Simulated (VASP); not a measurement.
# TiSe (Pm-3m) in VASP: further runs

Aim: see how the results for TiSe move with the level of theory and the settings. Levels: PBE-based screened hybrid with 25 % exact exchange, PBE-based screened hybrid with 5 % exact exchange, PBE-based screened hybrid with 10 % exact exchange, PBE-based screened hybrid with 15 % exact exchange, PBE-based screened hybrid with 20 % exact exchange. Tasks: single point.

Everything below comes from runs of VASP 6.6.1. Logs are shortened: lines on timing, memory, paths and dates and some standing lists are left out, and cuts for length are marked.

### Step 1. The cell of the first run

The structure is cubic, space group Pm-3m (No. 221). Conventional cell: a = 3.188 Å, b = 3.188 Å, c = 3.188 Å, α = 90.00°, β = 90.00°, γ = 90.00°. Ti (site symmetry m-3m) has 8 Se at 2.76 Å and 6 Ti at 3.19 Å within 3.6 Å. Se (site symmetry m-3m) has 8 Ti at 2.76 Å and 6 Se at 3.19 Å within 3.6 Å.

### Step 2. Single point, PBE-based screened hybrid with 25 % exact exchange

File POSCAR:

```
TiSe
1.0
    3.1883836687      0.0000000000      0.0000000000
    0.0000000000      3.1883836687      0.0000000000
    0.0000000000      0.0000000000      3.1883836687
Ti Se
1 1
Direct
    0.0000000000      0.0000000000      0.0000000000
    0.5000000000      0.5000000000      0.5000000000
```

File INCAR.step1:

```
PREC = Accurate ; ENCUT = 520
EDIFF = 1E-5 ; ISMEAR = -1
SIGMA = 0.05 ; LREAL = False
LASPH = True ; NELM = 80
ALGO = Normal ; ISIF = 2
LWAVE = True ; LCHARG = False
NBANDS = 16 ; GGA = PE
```

File INCAR.step2:

```
PREC = Accurate ; ENCUT = 520
EDIFF = 1E-7 ; ISMEAR = -1
SIGMA = 0.05 ; LREAL = False
LASPH = True ; NELM = 80
ALGO = Normal ; ISIF = 2
LWAVE = False ; LCHARG = False
GGA = PE ; LHFCALC = True
AEXX = 0.25 ; HFSCREEN = 0.3
PRECFOCK = Normal ; NBANDS = 16
ISTART = 1
```

File KPOINTS:

```
regular mesh
0
Gamma
  4 4 4
```

Potentials or basis: VASP PAW PBE potentials, release 64 (Ti_sv, Se).

Run with:

```bash
> cat potpaw_PBE.64/Ti_sv/POTCAR potpaw_PBE.64/Se/POTCAR > POTCAR
> cp INCAR.step1 INCAR
> mpirun -np 1 vasp_std > vasp.out
> cp INCAR.step2 INCAR
> mpirun -np 1 vasp_std > vasp.out
```

OUTCAR:

```text
PREC = Accurate
   ENCUT = 520
   EDIFF = 1E-7
   ISMEAR = -1
   LREAL = False
   LASPH = True
   NELM = 80
   ISIF = 2
   GGA = PE
   LHFCALC = True
   AEXX = 0.25
   HFSCREEN = 0.3
   PRECFOCK = Normal
   ISTART = 1

 ion  position               nearest neighbor table
   1  0.000  0.000  0.000-   2 2.76   2 2.76   2 2.76   2 2.76   2 2.76   2 2.76   2 2.76   2 2.76

   2  0.500  0.500  0.500-   1 2.76   1 2.76   1 2.76   1 2.76   1 2.76   1 2.76   1 2.76   1 2.76

  LATTYP: Found a simple cubic cell.
 ALAT       =     3.1883836687

  Lattice vectors:

 A1 = (   3.1883836687,   0.0000000000,   0.0000000000)
 A2 = (   0.0000000000,   3.1883836687,   0.0000000000)
 A3 = (   0.0000000000,   0.0000000000,   3.1883836687)

Analysis of symmetry for initial positions (statically):
=====================================================================
 Subroutine PRICEL returns:
 Original cell was already a primitive cell.

 Routine SETGRP: Setting up the symmetry group for a
 simple cubic supercell.

 Subroutine GETGRP returns: Found 48 space group operations
 (whereof 48 operations were pure point group operations)
 out of a pool of 48 trial point group operations.

The static configuration has the point symmetry O_h .

Analysis of symmetry for dynamics (positions and initial velocities):
=====================================================================
 Subroutine PRICEL returns:
 Original cell was already a primitive cell.

 Routine SETGRP: Setting up the symmetry group for a
 simple cubic supercell.

 Subroutine GETGRP returns: Found 48 space group operations
 (whereof 48 operations were pure point group operations)
 out of a pool of 48 trial point group operations.

The dynamic configuration has the point symmetry O_h .

 Subroutine INISYM returns: Found 48 space group operations
 (whereof 48 operations are pure point group operations),
 and found     1 'primitive' translations

----------------------------------------------------------------------------------------

                                     Primitive cell

  volume of cell :      32.4124

  direct lattice vectors                    reciprocal lattice vectors
     3.188383669  0.000000000  0.000000000     0.313638540  0.000000000  0.000000000
     0.000000000  3.188383669  0.000000000     0.000000000  0.313638540  0.000000000
     0.000000000  0.000000000  3.188383669     0.000000000  0.000000000  0.313638540

  length of vectors
     3.188383669  3.188383669  3.188383669     0.313638540  0.313638540  0.313638540

  position of ions in fractional coordinates (direct lattice)
     0.000000000  0.000000000  0.000000000
     0.500000000  0.500000000  0.500000000

  ion indices of the primitive-cell ions
   primitive index   ion index
                 1           1
                 2           2

----------------------------------------------------------------------------------------

 KPOINTS: regular mesh

Automatic generation of k-mesh.
 Grid dimensions read from file:
 generate k-points for:    4    4    4

 Generating k-lattice:

  Cartesian coordinates                     Fractional coordinates (reciprocal lattice)
     0.078409635  0.000000000  0.000000000     0.250000000  0.000000000  0.000000000
     0.000000000  0.078409635  0.000000000     0.000000000  0.250000000  0.000000000
     0.000000000  0.000000000  0.078409635     0.000000000  0.000000000  0.250000000

  Length of vectors
     0.078409635  0.078409635  0.078409635

  Shift w.r.t. Gamma in fractional coordinates (k-lattice)
     0.000000000  0.000000000  0.000000000

 Subroutine IBZKPT returns following result:
 ===========================================

 Found     10 irreducible k-points:

 Following reciprocal coordinates:
            Coordinates               Weight
  0.000000  0.000000  0.000000      1.000000
  0.250000  0.000000  0.000000      6.000000
  0.500000  0.000000  0.000000      3.000000
  0.250000  0.250000  0.000000     12.000000
  0.500000  0.250000  0.000000     12.000000
  0.500000  0.500000  0.000000      3.000000
  0.250000  0.250000  0.250000      8.000000
  0.500000  0.250000  0.250000     12.000000
  0.500000  0.500000  0.250000      6.000000
  0.500000  0.500000  0.500000      1.000000
   k-points           NKPTS =     10   k-points in BZ     NKDIM =     64   number of bands    NBANDS=     16
   number of dos      NEDOS =    301   number of ions     NIONS =      2
   total plane-waves  NPLWV =  13824
   dimension x,y,z NGX =    24 NGY =   24 NGZ =   24
   dimension x,y,z NGXF=    48 NGYF=   48 NGZF=   48
   ions per type =               1   1
   NGX,Y,Z   is equivalent  to a cutoff of  12.51, 12.51, 12.51 a.u.
   NGXF,Y,Z  is equivalent  to a cutoff of  25.03, 25.03, 25.03 a.u.
 SYSTEM =  unknown system
   PREC   = accura    normal or accurate (medium, high low for compatibility)
   ISTART =      1    job   : 0-new  1-cont  2-samecut
   ICHARG =      0    charge: 1-file 2-atom 10-const
   ISPIN  =      1    spin polarized calculation?
   LNONCOLLINEAR =      F non collinear calculations
   LSORBIT =      F    spin-orbit coupling
   LASPH  =      T    aspherical Exc in radial PAW
   ENCUT  =  520.0 eV  38.22 Ry    6.18 a.u.   5.93  5.93  5.93*2*pi/ulx,y,z
   NELM   =     80;   NELMIN=  2; NELMDL=  0     # of ELM steps
   EDIFF  = 0.1E-06   stopping-criterion for ELM
   LREAL  =      F    real-space projection
   EDIFFG = 0.1E-05   stopping-criterion for IOM
   NSW    =      0    number of steps for IOM
   IBRION =     -1    ionic relax: 0-MD 1-quasi-New 2-CG
   NFREE  =      0    steps in history (QN), initial steepest desc. (CG)
   ISIF   =      2    stress and relaxation
   ISYM   =      3    0-nonsym 1-usesym 2-fastsym
   POTIM  = 0.5000    time-step for ionic-motion
   TEBEG  =    0.0;   TEEND  =   0.0 temperature during run
   PSTRESS=    0.0 pullay stress
   NELECT =      18.0000    total number of electrons
   NUPDOWN=      -1.0000    fix difference up-down
   EMIN   =  10.00;   EMAX   =-10.00  energy-range for DOS
   EFERMI =   0.00;   METHOD = LEGACY
   ISMEAR =    -1;   SIGMA  =   0.05  broadening in eV -4-tet -1-fermi 0-gaus
   EFERMI_NEDOS =   21; number of points for ismear=-14 and -15
   IALGO  =     38    algorithm
   IMIX   =      1    mixing-type and parameters
     AMIX     =   0.40;   BMIX     =  1.00
     AMIX_MAG =   1.60;   BMIX_MAG =  1.00
  volume/ion in A,a.u.               =      16.21       109.36
  Fermi-wavevector in a.u.,A,eV,Ry     =   1.345639  2.542888 24.636656  1.810743
  Thomas-Fermi vector in A             =   2.473535
   LORBIT       =      0    0 simple, 1 ext, 2 COOP (PROOUT), +10 PAW based schemes
   GGA     = PE    functional components
   LHFCALC =     T    Hartree Fock is set to
   PRECFOCK=normal    Normal, Fast or Accurate (Low or Medium for compatibility)
   ENCUT4O =  -1.0   cutoff for four orbital integrals eV
   NKREDX  =     1    reduce k-point grid by
   NKREDY  =     1    reduce k-point grid by
   NKREDZ  =     1    reduce k-point grid by
   AEXX    =    0.2500 exact exchange contribution
   HFSCREEN=    0.3000 screening length (either q_TF or 0.3 A-1)
   HFSCREENC=   0.3000 screening length for correlation (either q_TF or 0.3 A-1)
   ENCUTFOCK=  -1.0 apply spherical cutoff to Coloumb kernel
   IVDW    =     0    specifies the selected vdW correction
   LEPSILON=     F    determine dielectric tensor
   LRPA    =     F    only Hartree local field effects (RPA)
 non-spin polarized calculation
  energy-cutoff  :      520.00
  volume of cell :       32.41
 maximum number of plane-waves:       912
 NGX is ok and might be reduce to    24
  NGX = 18; NGY = 18; NGZ = 18

 number of electron      17.9999990 magnetization

 Free energy of the ion-electron system (eV)
  ---------------------------------------------------
  ext. energy  EPLUGINS =         0.00000000
  ---------------------------------------------------
  free energy    TOTEN  =       -15.16931460 eV

  energy without entropy =      -15.15055929  energy(sigma->0) =      -15.15993694

 E-fermi :   9.3473     XC(G=0):  -9.7602

 val. band max:        9.3452641731   @ k =   0.2500   0.2500   0.2500
 cond. band min:       9.6483573174   @ k =   0.2500   0.0000   0.0000
 fundamental gap:      0.3030931443
 Fermi energy:         9.3472752664

 k-point     1 :       0.0000    0.0000    0.0000
  band No.  band energies     occupation
      1     -52.6766      2.00000
      2     -27.2584      2.00000
      3     -27.2584      2.00000
      4     -27.2584      2.00000
      5      -8.2213      2.00000
      6       7.1120      2.00000
[... 8 lines left out ...]
     15      18.2208      0.00000
     16      18.2208      0.00000

 k-point     2 :       0.2500    0.0000    0.0000
  band No.  band energies     occupation
      1     -52.6686      2.00000
      2     -27.3604      2.00000
      3     -27.2486      2.00000
      4     -27.2485      2.00000
      5      -7.5155      2.00000
      6       2.9319      2.00000
[... 8 lines left out ...]
     15      16.9858      0.00000
     16      20.6508      0.00000

 k-point     3 :       0.5000    0.0000    0.0000
  band No.  band energies     occupation
      1     -52.6606      2.00000
      2     -27.4601      2.00000
      3     -27.2386      2.00000
      4     -27.2386      2.00000
      5      -6.5471      2.00000
      6       0.3713      2.00000
[... 8 lines left out ...]
     15      15.7369      0.00000
     16      18.5304      0.00000

 k-point     4 :       0.2500    0.2500    0.0000
  band No.  band energies     occupation
      1     -52.6605      2.00000
      2     -27.3509      2.00000
      3     -27.3447      2.00000
      4     -27.2403      2.00000
      5      -6.9305      2.00000
      6       3.2512      2.00000
[... 8 lines left out ...]
     15      17.8859      0.00000
     16      20.2682      0.00000

 k-point     5 :       0.5000    0.2500    0.0000
  band No.  band energies     occupation
      1     -52.6524      2.00000
      2     -27.4452      2.00000
      3     -27.3352      2.00000
      4     -27.2319      2.00000
      5      -6.1673      2.00000
      6       1.2659      2.00000
[... 8 lines left out ...]
     15      17.0972      0.00000
     16      20.3263      0.00000

 k-point     6 :       0.5000    0.5000    0.0000
  band No.  band energies     occupation
      1     -52.6442      2.00000
      2     -27.4301      2.00000
      3     -27.4301      2.00000
      4     -27.2252      2.00000
      5      -5.7011      2.00000
      6       2.5806      2.00000
[... 8 lines left out ...]
     15      20.2003      0.00000
     16      20.2200      0.00000

 k-point     7 :       0.2500    0.2500    0.2500
  band No.  band energies     occupation
      1     -52.6525      2.00000
      2     -27.3430      2.00000
      3     -27.3329      2.00000
      4     -27.3329      2.00000
      5      -6.3863      2.00000
      6       3.9200      2.00000
[... 8 lines left out ...]
     15      18.7723      0.00000
     16      18.7723      0.00000

 k-point     8 :       0.5000    0.2500    0.2500
  band No.  band energies     occupation
      1     -52.6444      2.00000
      2     -27.4307      2.00000
      3     -27.3282      2.00000
      4     -27.3210      2.00000
      5      -5.6787      2.00000
      6       1.8335      2.00000
[... 8 lines left out ...]
     15      16.1434      0.00000
     16      17.5491      0.00000

 k-point     9 :       0.5000    0.5000    0.2500
  band No.  band energies     occupation
      1     -52.6365      2.00000
      2     -27.4160      2.00000
      3     -27.4160      2.00000
      4     -27.3139      2.00000
      5      -5.0513      2.00000
      6       2.4892      2.00000
[... 8 lines left out ...]
     15      16.7278      0.00000
     16      16.7278      0.00000

 k-point    10 :       0.5000    0.5000    0.5000
  band No.  band energies     occupation
      1     -52.6287      2.00000
      2     -27.4017      2.00000
      3     -27.4017      2.00000
      4     -27.4017      2.00000
      5      -4.1346      2.00000
      6       2.3915      2.00000
[... 8 lines left out ...]
     15      14.0835      0.00000
     16      14.0835      0.00000

------------------------ aborting loop because EDIFF is reached ----------------------------------------

  FORCE on cell =-STRESS in cart. coord.  units (eV):
  Direction    XX          YY          ZZ          XY          YZ          ZX
  --------------------------------------------------------------------------------------
  -------------------------------------------------------------------------------------
  Total       -0.0246708     -0.0246708     -0.0246708     -0.0000000     -0.0000000      0.0000000
  in kB       -1.2194999     -1.2194999     -1.2194999     -0.0000000     -0.0000000      0.0000000
  external PRESSURE =      -1.2194999 kB  Pullay stress =       0.0000000 kB

 VOLUME and BASIS-vectors are now :
 -----------------------------------------------------------------------------
  energy-cutoff  :      520.00
  volume of cell :       32.41
      direct lattice vectors                 reciprocal lattice vectors
     3.188383669  0.000000000  0.000000000     0.313638540  0.000000000  0.000000000
     0.000000000  3.188383669  0.000000000     0.000000000  0.313638540  0.000000000
     0.000000000  0.000000000  3.188383669     0.000000000  0.000000000  0.313638540

 POSITION                                       TOTAL-FORCE (eV/Angst)
 -----------------------------------------------------------------------------------
      0.00000      0.00000      0.00000         0.000000      0.000000      0.000000
      1.59419      1.59419      1.59419         0.000000      0.000000      0.000000
 -----------------------------------------------------------------------------------
    total drift:                               -0.000002     -0.000001     -0.000002

  FREE ENERGIE OF THE ION-ELECTRON SYSTEM (eV)
  ---------------------------------------------------
  free  energy   TOTEN  =       -15.1693145973 eV

  energy  without entropy=      -15.1505592858  energy(sigma->0) =      -15.15993694
```

It took 9.1 min on 1 thread of Intel Xeon Platinum 8375C at 2.90GHz (Ice Lake), shared host; peak memory 0.25 GiB.

Results:

- Free energy: -15.1693 eV
- Pressure: -0.1 GPa
- Band gap on the k mesh: zero (bands 9 and 10 overlap by 4.50 eV)

Caveat: the k points lie up to 0.49 Å⁻¹ apart, too coarse for converged energies and pressures of a metal; the PAW data sets were made with another functional, which shifts forces and pressure a little.

### Step 3. Single point, PBE-based screened hybrid with 5 % exact exchange

This run uses another cell than the first one, of 19.71 Å³/atom.

File POSCAR:

```
TiSe
1.0
    3.4034008100      0.0000000000      0.0000000000
    0.0000000000      3.4034008100      0.0000000000
    0.0000000000      0.0000000000      3.4034008100
Ti Se
1 1
Direct
    0.0000000000      0.0000000000      0.0000000000
    0.5000000000      0.5000000000      0.5000000000
```

File INCAR.step1:

```
PREC = Accurate
ENCUT = 520
EDIFF = 1E-5
ISMEAR = -1
SIGMA = 0.05
LREAL = F
LASPH = T
NELM = 80
ALGO = Normal
ISIF = 2
LWAVE = T
GGA = PE
NBANDS = 16
```

File INCAR.step2:

```
PREC = Accurate
ENCUT = 520
EDIFF = 1E-6
ISMEAR = -1
SIGMA = 0.05
LREAL = F
LASPH = T
NELM = 80
ALGO = Normal
ISIF = 2
LWAVE = F
LCHARG = T
GGA = PE
LHFCALC = T
AEXX = 0.05
HFSCREEN = 0.2
PRECFOCK = Normal
LELF = T
LVHAR = T
ISTART = 1
NBANDS = 16
```

File KPOINTS:

```
Automatic mesh
0
Gamma
  4 4 4
```

Potentials or basis: VASP PAW PBE potentials, release 64 (Ti_sv, Se).

Run with:

```bash
> cat potpaw_PBE.64/Ti_sv/POTCAR potpaw_PBE.64/Se/POTCAR > POTCAR
> cp INCAR.step1 INCAR
> mpirun -np 1 vasp_std > vasp.out
> cp INCAR.step2 INCAR
> mpirun -np 1 vasp_std > vasp.out
```

OUTCAR:

```text
PREC = Accurate
   ENCUT = 520
   EDIFF = 1E-6
   ISMEAR = -1
   LREAL = F
   LASPH = T
   NELM = 80
   ISIF = 2
   GGA = PE
   LHFCALC = T
   AEXX = 0.05
   HFSCREEN = 0.2
   PRECFOCK = Normal
   ISTART = 1

 ion  position               nearest neighbor table
   1  0.000  0.000  0.000-
   2  0.500  0.500  0.500-

  LATTYP: Found a simple cubic cell.
 ALAT       =     3.4034008100

  Lattice vectors:

 A1 = (   3.4034008100,   0.0000000000,   0.0000000000)
 A2 = (   0.0000000000,   3.4034008100,   0.0000000000)
 A3 = (   0.0000000000,   0.0000000000,   3.4034008100)

Analysis of symmetry for initial positions (statically):
=====================================================================
 Subroutine PRICEL returns:
 Original cell was already a primitive cell.

 Routine SETGRP: Setting up the symmetry group for a
 simple cubic supercell.

 Subroutine GETGRP returns: Found 48 space group operations
[... 152 lines left out ...]
  ext. energy  EPLUGINS =         0.00000000
  ---------------------------------------------------
  free energy    TOTEN  =       -13.08530639 eV

  energy without entropy =      -13.06041255  energy(sigma->0) =      -13.07285947

 E-fermi :   7.1520     XC(G=0): -10.3756

 val. band max:        6.9321767978   @ k =   0.5000   0.2500   0.2500
 cond. band min:       7.1641295285   @ k =   0.2500   0.2500   0.2500
 fundamental gap:      0.2319527307
 Fermi energy:         7.1519734143

 k-point     1 :       0.0000    0.0000    0.0000
  band No.  band energies     occupation
      1     -51.5412      2.00000
      2     -27.4281      2.00000
      3     -27.4281      2.00000
      4     -27.4281      2.00000
      5      -7.9686      2.00000
      6       5.3950      2.00000
[... 167 lines left out ...]
      3     -27.4899      2.00000
      4     -27.4899      2.00000
      5      -5.4192      2.00000
      6       1.7801      2.00000
[... 8 lines left out ...]
     15      10.1106      0.00000
     16      10.1106      0.00000

------------------------ aborting loop because EDIFF is reached ----------------------------------------

  FORCE on cell =-STRESS in cart. coord.  units (eV):
  Direction    XX          YY          ZZ          XY          YZ          ZX
  --------------------------------------------------------------------------------------
  -------------------------------------------------------------------------------------
  Total       -3.4713285     -3.4713285     -3.4713285      0.0000000     -0.0000000      0.0000000
  in kB     -141.0805037   -141.0805037   -141.0805037      0.0000000     -0.0000000      0.0000000
  external PRESSURE =    -141.0805037 kB  Pullay stress =       0.0000000 kB

 VOLUME and BASIS-vectors are now :
 -----------------------------------------------------------------------------
  energy-cutoff  :      520.00
  volume of cell :       39.42
      direct lattice vectors                 reciprocal lattice vectors
     3.403400810  0.000000000  0.000000000     0.293823753  0.000000000  0.000000000
     0.000000000  3.403400810  0.000000000     0.000000000  0.293823753  0.000000000
     0.000000000  0.000000000  3.403400810     0.000000000  0.000000000  0.293823753

 POSITION                                       TOTAL-FORCE (eV/Angst)
 -----------------------------------------------------------------------------------
      0.00000      0.00000      0.00000         0.000000      0.000000      0.000000
      1.70170      1.70170      1.70170         0.000000      0.000000      0.000000
 -----------------------------------------------------------------------------------
    total drift:                                0.000002      0.000002      0.000002

  FREE ENERGIE OF THE ION-ELECTRON SYSTEM (eV)
  ---------------------------------------------------
  free  energy   TOTEN  =       -13.0853063949 eV

  energy  without entropy=      -13.0604125463  energy(sigma->0) =      -13.07285947
```

It took 7 min on 1 thread of Intel Xeon Platinum 8375C at 2.90GHz (Ice Lake), shared host; peak memory 0.27 GiB.

What came out:

* Free energy: -13.0853 eV
* Pressure: -14.1 GPa
* Band gap on the k mesh: zero (bands 9 and 10 overlap by 3.12 eV)

Caveat: the k points lie up to 0.46 Å⁻¹ apart, too coarse for converged energies and pressures of a metal; the PAW data sets were made with another functional, which shifts forces and pressure a little.

(Part 1 of 3 ends here.)

The gap in the log of VASP goes by the Fermi energy; the results here count the filled bands.